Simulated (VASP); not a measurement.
Wanted: the native input for a VASP 6.6.1 run.

```
Task                   : single point
Functional             : PBE
Potentials or basis    : VASP PAW PBE potentials, release 64 (Te)
Cutoff                 : 520 eV
k mesh                 : 12 × 12 × 12
Occupations            : fermi-dirac, width 0.05 eV
Spin                   : no spin polarisation
Dipole correction      : no
Further INCAR settings : ALGO = Normal; EDIFF = 1e-06; NBANDS = 13
```

The structure of Te lies in POSCAR:

```
Te
1.0
    2.0558674186     -1.1869556075      3.3586660989
    0.0000000000      2.3739112150      3.3586660989
   -2.0558674186     -1.1869556075      3.3586660989
Te
2
Direct
    0.2500000000      0.2500000000      0.2500000000
   -0.2500000000     -0.2500000000     -0.2500000000
```

This isn't the form of Te at room conditions, which is trigonal, of chains.

The input as run:

INCAR

```
PREC = Accurate
ENCUT = 520
EDIFF = 1E-6
ISMEAR = -1
SIGMA = 0.05
LREAL = F
LASPH = T
NELM = 60
ALGO = Normal
ISIF = 2
LWAVE = F
LCHARG = T
GGA = PE
LELF = T
LVHAR = T
NBANDS = 13
```

KPOINTS

```
regular mesh
0
Gamma
  12 12 12
```

Potentials or basis: VASP PAW PBE potentials, release 64 (Te).

Launch:

```bash
$ cat potpaw_PBE.64/Te/POTCAR > POTCAR
$ mpirun -np 1 vasp_std > vasp.out
```

It gave:

```yaml
Pressure: 28.4 GPa
Band_gap_on_the_k_mesh: zero (bands 6 and 7 overlap by 3.77 eV)
```

Caveat: the cell stands under pressure; spin-orbit coupling is left out, which moves the levels of the heavy elements.

Run time: 35 s on 1 thread of Intel(R) Xeon(R) 6975P-C (Granite Rapids), on a shared host, peak memory 0.25 GiB.
